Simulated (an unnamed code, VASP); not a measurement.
One calculation of AlCo3, two programs

INCAR

```
SYSTEM = AlCo3
PREC = Accurate
ENCUT = 520
EDIFF = 1E-7
ISMEAR = 0
SIGMA = 0.1
LREAL = .FALSE.
LASPH = .TRUE.
NELM = 150
ALGO = Normal
ISIF = 2
LWAVE = .FALSE.
LCHARG = .FALSE.
ISPIN = 2
MAGMOM = 0 1.39 1.45 1.55
LORBIT = 11
LMAXMIX = 4
GGA = PS
NBANDS = 27
```

The input KPOINTS:

```
Automatic mesh
0
G
  1 1 1
  0 0 0
```

File POSCAR:

```
AlCo3
1.0
    3.5306648621      0.0354608029     -0.0128368645
    0.0354608029      3.6012750498      0.0127344655
   -0.0128368645      0.0127344655      3.6204086631
Al Co
1 3
Direct
   -0.0262908855     -0.0314992968     -0.0037122741
    0.5496456595      0.4859655544      0.0276331464
    0.5156815340      0.0161405166      0.5063097176
    0.0071225384      0.4888999803      0.5075289657
```

Input for the unnamed code:

```yaml
crystal:
  lattice:
    - [3.5306648621, 0.0354608029, -0.0128368645]
    - [0.0354608029, 3.6012750498, 0.0127344655]
    - [-0.0128368645, 0.0127344655, 3.6204086631]
  atoms:
    - { symbol: Al, position: [-0.0262908855, -0.0314992968, -0.0037122741] }
    - { symbol: Co, position: [0.5496456595, 0.4859655544, 0.0276331464], spin: 1.39 }
    - { symbol: Co, position: [0.515681534, 0.0161405166, 0.5063097176], spin: 1.45 }
    - { symbol: Co, position: [0.0071225384, 0.4888999803, 0.5075289657], spin: 1.55 }
basis:
  ecutwfc: 420
kpoints:
  mp_grid: { grid: [1, 1, 1] }
hamiltonian:
  xc: pbesol
scf:
  occupations: { method: gaussian, width: 0.1 }
output:
  forces: true
  stress: true
  eigenvalues: true
  populations: true
magnetization:
  spin_polarized: true
```

Change from the starting cell: kmesh displaced: [1, 1, 1] Gamma-centred.

Alike in both runs: task single point; functional PBEsol; k mesh 1 × 1 × 1; occupations gaussian, width 0.1 eV; collinear spin.

|  | VASP | unnamed code |
| --- | --- | --- |
| version | VASP 6.6.1 | unnamed code |
| potentials or method | VASP PAW PBE potentials, release 64 (Al, Co) | scalar-relativistic, plane waves, PAW |
| plane-wave cutoff (eV) | 520 | 420 |
| valence electrons in the cell | 30 | 54 |

The unnamed code gave:

- gap on the k mesh at the Fermi level (eV): 0.12
- least direct gap on the mesh (eV): 0.12
- pressure (GPa): 9.4
- traceless stress, the component that is largest in VASP (GPa): -5.84
- rms of the force components (eV/Å): 0.848
- net moment per atom (μB): 0.50
- size of the moment on the site where the two differ most (μB): 0.49

Question: Estimate VASP's values.

Answer: gap on the k mesh at the Fermi level (eV): 0.52; least direct gap on the mesh (eV): 0.52; pressure (GPa): 6.8; traceless stress, the component that is largest in VASP (GPa): -41.85; rms of the force components (eV/Å): 1.069; net moment per atom (μB): 1.50; size of the moment on the site where the two differ most (μB): 0.14.

The net moments are unlike, so the other rows may belong to different states. VASP's potentials were made for PBE, not for PBEsol. Site moments also hang on the region over which each program counts them. Atom by atom the forces differ by 0.825 eV/Å (rms over components). VASP's potentials hold 30 valence electrons a cell and the unnamed code's 54, so a difference there can come from the potentials and not from the codes. The unnamed code's warnings: stability check not made.

The k mesh is coarse, so the values compare programs but aren't converged.

Run times:

- unnamed code: 2 s of wall time on 1 thread of an Intel Xeon 6975P-C (Granite Rapids), started by `dft run input.yaml --threads 1 --pin off --max-ram 2560MiB --backend cpu --events-out ev --progress --plain --runs-dir out`.

Each time is that of a single run on a shared host, so it is rough. A time includes anything else that the run computed. The unnamed code was a development build. These times show the scale of the cost.
